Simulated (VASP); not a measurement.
# GaN in VASP: single point with PBE+D3(BJ)

Aim: the single point of GaN with PBE+D3(BJ).

Everything below comes from runs of VASP 6.6.1. Logs are shortened: lines on timing, memory, paths and dates and some standing lists are left out, and cuts for length are marked.

### Step 1. The cell of the first run

The cell holds a slab with vacuum, 8 atoms: a = 6.413 Å, b = 6.413 Å, c = 20.887 Å, α = 90.00°, β = 90.00°, γ = 120.00°.

### Step 2. Single point, PBE+D3(BJ)

File INCAR:

```
  ALGO = Normal
  DIPOL = 0.5 0.5 0.646
  EDIFF = 1E-6
  ENCUT = 520
  GGA = PE
  GGA_COMPAT = False
  IDIPOL = 3
  ISIF = 2
  ISMEAR = 0
  IVDW = 12
  LASPH = True
  LCHARG = False
  LDIPOL = True
  LREAL = False
  LWAVE = False
  NBANDS = 46
  NELM = 120
  NELMDL = -8
  PREC = Accurate
  SIGMA = 0.04
```

File KPOINTS:

```
k-points
0
Gamma
  6 6 1
```

File POSCAR:

```
GaN
1.0
    6.4130025065      0.0000000000      0.0000000000
   -3.2065012533      5.5538230852      0.0000000000
    0.0000000000      0.0000000000     20.8868396538
Ga N
4 4
Direct
    0.4534186594      0.6770981659      0.6431738617
    0.4657589375      0.2048916314      0.6431738617
    0.9379654721      0.6894384440      0.6431738617
    0.9523810230      0.1904760805      0.6354641961
    0.6190476897      0.5238094138      0.6734350904
    0.6148809229      0.0156539863      0.6423405654
    0.1150590290      0.5279761806      0.6423405654
    0.1272031172      0.0277980745      0.6423405654
```

Potentials or basis: VASP PAW PBE potentials, release 64 (Ga_d, N).

On the command line:

```bash
> cat potpaw_PBE.64/Ga_d/POTCAR potpaw_PBE.64/N/POTCAR > POTCAR
> mpirun -np 1 vasp_std > vasp.out
```

OUTCAR:

```text
EDIFF = 1E-6
   ENCUT = 520
   GGA = PE
   ISIF = 2
   ISMEAR = 0
   IVDW = 12
   LASPH = True
   LREAL = False
   NELM = 120
   NELMDL = -8
   PREC = Accurate
 IVDW          = 12

 ion  position               nearest neighbor table
   1  0.453  0.677  0.643-   5 1.88   6 1.88   7 1.88
   2  0.466  0.205  0.643-   5 1.88   8 1.88   6 1.88
   3  0.938  0.689  0.643-   5 1.88   7 1.88   8 1.88
   4  0.952  0.190  0.635-   6 1.88   7 1.88   8 1.88
   5  0.619  0.524  0.673-   3 1.88   2 1.88   1 1.88
   6  0.615  0.016  0.642-   4 1.88   1 1.88   2 1.88
   7  0.115  0.528  0.642-   4 1.88   3 1.88   1 1.88
   8  0.127  0.028  0.642-   4 1.88   2 1.88   3 1.88

  LATTYP: Found a hexagonal cell.
 ALAT       =     6.4130025065
 C/A-ratio  =     3.2569517371

  Lattice vectors:

 A1 = (   6.4130025065,   0.0000000000,   0.0000000000)
 A2 = (  -3.2065012533,   5.5538230852,   0.0000000000)
 A3 = (   0.0000000000,   0.0000000000,  20.8868396538)

Analysis of symmetry for initial positions (statically):
=====================================================================
 Subroutine PRICEL returns:
 Original cell was already a primitive cell.

 Routine SETGRP: Setting up the symmetry group for a
 hexagonal supercell.

 Subroutine GETGRP returns: Found  3 space group operations
 (whereof  1 operations were pure point group operations)
 out of a pool of 24 trial point group operations.

The static configuration has the point symmetry C_1 .
 The point group associated with its full space group is C_3 .

Analysis of symmetry for dynamics (positions and initial velocities):
=====================================================================
 Subroutine PRICEL returns:
 Original cell was already a primitive cell.

 Routine SETGRP: Setting up the symmetry group for a
 hexagonal supercell.

 Subroutine GETGRP returns: Found  3 space group operations
 (whereof  1 operations were pure point group operations)
 out of a pool of 24 trial point group operations.

The dynamic configuration has the point symmetry C_1 .
 The point group associated with its full space group is C_3 .

 Subroutine INISYM returns: Found  3 space group operations
 (whereof  1 operations are pure point group operations),
 and found     1 'primitive' translations

----------------------------------------------------------------------------------------

                                     Primitive cell

  volume of cell :     743.9199

  direct lattice vectors                    reciprocal lattice vectors
     6.413002506  0.000000000  0.000000000     0.155933200  0.090028075  0.000000000
    -3.206501253  5.553823085  0.000000000     0.000000000  0.180056150  0.000000000
     0.000000000  0.000000000 20.886839654     0.000000000  0.000000000  0.047877037

  length of vectors
     6.413002506  6.413002507 20.886839654     0.180056150  0.180056150  0.047877037

  position of ions in fractional coordinates (direct lattice)
     0.453418659  0.677098166  0.643173862
     0.465758937  0.204891631  0.643173862
     0.937965472  0.689438444  0.643173862
     0.952381023  0.190476080  0.635464196
     0.619047690  0.523809414  0.673435090
     0.614880923  0.015653986  0.642340565
     0.115059029  0.527976181  0.642340565
     0.127203117  0.027798074  0.642340565

  ion indices of the primitive-cell ions
   primitive index   ion index
                 1           1
                 2           2
                 3           3
                 4           4
                 5           5
                 6           6
                 7           7
                 8           8

----------------------------------------------------------------------------------------

 KPOINTS: k-points

Automatic generation of k-mesh.
 Grid dimensions read from file:
 generate k-points for:    6    6    1

 Generating k-lattice:

  Cartesian coordinates                     Fractional coordinates (reciprocal lattice)
     0.025988867  0.015004679  0.000000000     0.166666667 -0.000000000  0.000000000
     0.000000000  0.030009358  0.000000000     0.000000000  0.166666667  0.000000000
     0.000000000  0.000000000  0.047877037     0.000000000  0.000000000  1.000000000

  Length of vectors
     0.030009358  0.030009358  0.047877037

  Shift w.r.t. Gamma in fractional coordinates (k-lattice)
     0.000000000  0.000000000  0.000000000

 Subroutine IBZKPT returns following result:
 ===========================================

 Found      8 irreducible k-points:

 Following reciprocal coordinates:
            Coordinates               Weight
  0.000000  0.000000  0.000000      1.000000
  0.166667  0.000000  0.000000      6.000000
  0.333333  0.000000  0.000000      6.000000
  0.500000  0.000000  0.000000      3.000000
  0.166667  0.166667  0.000000      6.000000
  0.333333  0.166667  0.000000      6.000000
 -0.333333  0.500000  0.000000      6.000000
  0.333333  0.333333  0.000000      2.000000
   k-points           NKPTS =      8   k-points in BZ     NKDIM =      8   number of bands    NBANDS=     46
   number of dos      NEDOS =    301   number of ions     NIONS =      8
   total plane-waves  NPLWV = 368640
   dimension x,y,z NGX =    48 NGY =   48 NGZ =  160
   dimension x,y,z NGXF=    96 NGYF=   96 NGZF=  320
   ions per type =               4   4
   NGX,Y,Z   is equivalent  to a cutoff of  12.44, 12.44, 12.73 a.u.
   NGXF,Y,Z  is equivalent  to a cutoff of  24.89, 24.89, 25.47 a.u.
 SYSTEM =  unknown system
   PREC   = accura    normal or accurate (medium, high low for compatibility)
   ISTART =      0    job   : 0-new  1-cont  2-samecut
   ICHARG =      2    charge: 1-file 2-atom 10-const
   ISPIN  =      1    spin polarized calculation?
   LNONCOLLINEAR =      F non collinear calculations
   LSORBIT =      F    spin-orbit coupling
   LASPH  =      T    aspherical Exc in radial PAW
   ENCUT  =  520.0 eV  38.22 Ry    6.18 a.u.  11.92 11.92 38.84*2*pi/ulx,y,z
   NELM   =    120;   NELMIN=  2; NELMDL= -8     # of ELM steps
   EDIFF  = 0.1E-05   stopping-criterion for ELM
   LREAL  =      F    real-space projection
   EDIFFG = 0.1E-04   stopping-criterion for IOM
   NSW    =      0    number of steps for IOM
   IBRION =     -1    ionic relax: 0-MD 1-quasi-New 2-CG
   NFREE  =      0    steps in history (QN), initial steepest desc. (CG)
   ISIF   =      2    stress and relaxation
   ISYM   =      2    0-nonsym 1-usesym 2-fastsym
   POTIM  = 0.5000    time-step for ionic-motion
   TEBEG  =    0.0;   TEEND  =   0.0 temperature during run
   PSTRESS=    0.0 pullay stress
   NELECT =      72.0000    total number of electrons
   NUPDOWN=      -1.0000    fix difference up-down
   EMIN   =  10.00;   EMAX   =-10.00  energy-range for DOS
   EFERMI =   0.00;   METHOD = LEGACY
   ISMEAR =     0;   SIGMA  =   0.04  broadening in eV -4-tet -1-fermi 0-gaus
   EFERMI_NEDOS =   21; number of points for ismear=-14 and -15
   IALGO  =     38    algorithm
   IMIX   =      4    mixing-type and parameters
     AMIX     =   0.40;   BMIX     =  1.00
     AMIX_MAG =   1.60;   BMIX_MAG =  1.00
  volume/ion in A,a.u.               =      92.99       627.53
  Fermi-wavevector in a.u.,A,eV,Ry     =   0.751641  1.420395  7.686798  0.564964
  Thomas-Fermi vector in A             =   1.848668
   LORBIT       =      0    0 simple, 1 ext, 2 COOP (PROOUT), +10 PAW based schemes
   GGA     = PE    functional components
   LHFCALC =     F    Hartree Fock is set to
   AEXX    =    0.0000 exact exchange contribution
   IVDW    =    12    specifies the selected vdW correction
   LEPSILON=     F    determine dielectric tensor
   LRPA    =     F    only Hartree local field effects (RPA)
 non-spin polarized calculation
 Gauss-broadening in eV      SIGMA  =   0.04
  energy-cutoff  :      520.00
  volume of cell :      743.92
 maximum number of plane-waves:     20070
   NGX = 23   NGY = 23   NGZ = 77

 dipolmoment           0.000000      0.000000     -0.000005 electrons x Angstroem

 number of electron      71.9999997 magnetization

 dipolmoment           0.000000      0.000000      0.188071 electrons x Angstroem

 Free energy of the ion-electron system (eV)
  ---------------------------------------------------
  ext. energy  EPLUGINS =         0.00000000
  ---------------------------------------------------
  free energy    TOTEN  =       -45.18310203 eV

  energy without entropy =      -45.18310203  energy(sigma->0) =      -45.18310203

 E-fermi :  -3.9336     XC(G=0):  -2.1284

 val. band max:       -4.1626616513   @ k =   0.0000   0.0000   0.0000
 cond. band min:      -2.2599414157   @ k =   0.0000   0.0000   0.0000
 fundamental gap:      1.9027202357
 Fermi energy:        -3.9336483886

 k-point     1 :       0.0000    0.0000    0.0000
  band No.  band energies     occupation
      1     -19.3812      2.00000
      2     -18.8237      2.00000
      3     -18.6433      2.00000
      4     -18.6433      2.00000
      5     -17.5946      2.00000
      6     -17.5945      2.00000
[... 38 lines left out ...]
     45       1.4011      0.00000
     46       1.6407      0.00000

 k-point     2 :       0.1667    0.0000    0.0000
  band No.  band energies     occupation
      1     -19.3437      2.00000
      2     -18.8218      2.00000
      3     -18.6507      2.00000
      4     -18.6341      2.00000
      5     -17.6041      2.00000
      6     -17.5959      2.00000
[... 38 lines left out ...]
     45       1.5900      0.00000
     46       1.8233      0.00000

 k-point     3 :       0.3333    0.0000    0.0000
  band No.  band energies     occupation
      1     -19.2590      2.00000
      2     -18.8211      2.00000
      3     -18.6698      2.00000
      4     -18.6149      2.00000
      5     -17.6240      2.00000
      6     -17.6103      2.00000
[... 38 lines left out ...]
     45       2.3094      0.00000
     46       2.5266      0.00000

 k-point     4 :       0.5000    0.0000    0.0000
  band No.  band energies     occupation
      1     -19.2097      2.00000
      2     -18.8241      2.00000
      3     -18.6817      2.00000
      4     -18.6049      2.00000
      5     -17.6343      2.00000
      6     -17.6222      2.00000
[... 38 lines left out ...]
     45       2.5418      0.00000
     46       2.6271      0.00000

 k-point     5 :       0.1667    0.1667    0.0000
  band No.  band energies     occupation
      1     -19.2821      2.00000
      2     -18.8182      2.00000
      3     -18.6686      2.00000
      4     -18.6177      2.00000
      5     -17.6208      2.00000
      6     -17.6009      2.00000
[... 38 lines left out ...]
     45       2.0286      0.00000
     46       2.2918      0.00000

 k-point     6 :       0.3333    0.1667    0.0000
  band No.  band energies     occupation
      1     -19.2122      2.00000
      2     -18.8106      2.00000
      3     -18.6975      2.00000
      4     -18.6002      2.00000
      5     -17.6360      2.00000
      6     -17.6148      2.00000
[... 38 lines left out ...]
     45       2.3893      0.00000
     46       2.5550      0.00000

 k-point     7 :      -0.3333    0.5000    0.0000
  band No.  band energies     occupation
      1     -19.2122      2.00000
      2     -18.8106      2.00000
      3     -18.6975      2.00000
      4     -18.6002      2.00000
      5     -17.6358      2.00000
      6     -17.6149      2.00000
[... 38 lines left out ...]
     45       2.3937      0.00000
     46       2.5537      0.00000

 k-point     8 :       0.3333    0.3333    0.0000
  band No.  band energies     occupation
      1     -19.1890      2.00000
      2     -18.7841      2.00000
      3     -18.7335      2.00000
      4     -18.5913      2.00000
      5     -17.6401      2.00000
      6     -17.6161      2.00000
[... 38 lines left out ...]
     45       2.4414      0.00000
     46       2.4459      0.00000

------------------------ aborting loop because EDIFF is reached ----------------------------------------

 vacuum level on the upper side and lower side of the slab       (xc-potential included)         0.347        -0.576

 Edisp (eV)   -0.70449

 E8    (eV) :    -0.2992

  FORCE on cell =-STRESS in cart. coord.  units (eV):
  Direction    XX          YY          ZZ          XY          YZ          ZX
  --------------------------------------------------------------------------------------
  -------------------------------------------------------------------------------------
  Total      -3.71558    -3.71558    -1.01776     0.00000     0.00000     0.00000
  in kB      -8.00224    -8.00224    -2.19195     0.00000     0.00000     0.00000
  external pressure =       -6.07 kB  Pullay stress =        0.00 kB

 VOLUME and BASIS-vectors are now :
 -----------------------------------------------------------------------------
  energy-cutoff  :      520.00
  volume of cell :      743.92
      direct lattice vectors                 reciprocal lattice vectors
     6.413002506  0.000000000  0.000000000     0.155933200  0.090028075  0.000000000
    -3.206501253  5.553823085  0.000000000     0.000000000  0.180056150  0.000000000
     0.000000000  0.000000000 20.886839654     0.000000000  0.000000000  0.047877037

 POSITION                                       TOTAL-FORCE (eV/Angst)
 -----------------------------------------------------------------------------------
      0.73666      3.76048     13.43387        -1.135136      0.714887      0.655218
      2.32993      1.13793     13.43387        -0.051542     -1.340500      0.655218
      3.80449      3.82902     13.43387         1.186678      0.625613      0.655218
      5.49686      1.05787     13.27284        -0.000000      0.000000      0.753725
      2.29036      2.90914     14.06593        -0.000000      0.000000     -1.371173
      3.89304      0.08694     13.41646         0.295033      0.422610     -0.449402
     -0.95508      2.93229     13.41646         0.218475     -0.466811     -0.449402
      0.72662      0.15439     13.41646        -0.513507      0.044201     -0.449402
 -----------------------------------------------------------------------------------
    total drift:                                0.000055     -0.000004     -0.003043

  FREE ENERGIE OF THE ION-ELECTRON SYSTEM (eV)
  ---------------------------------------------------
  free  energy   TOTEN  =       -45.8875873988 eV

  energy  without entropy=      -45.8875873988  energy(sigma->0) =      -45.88758740

 vacuum level on the upper side and lower side of the slab         1.673         0.727
```

Wall time 20 min (1 thread of Oxide Virtual Turin-like, shared host); peak memory 0.76 GiB.

What came out:

```
Free energy                : -45.8876 eV
Largest force              : 1.493 eV/Å
Band gap on the k mesh     : 1.90 eV
Dispersion energy per atom : -0.088 eV
```

Forces on the atoms (eV/Å):
```
Ga  -1.135  0.715  0.655
Ga  -0.052 -1.341  0.655
Ga   1.187  0.626  0.655
Ga   0.000  0.000  0.754
N    0.000  0.000 -1.371
N    0.295  0.423 -0.449
N    0.218 -0.467 -0.449
N   -0.514  0.044 -0.449
```
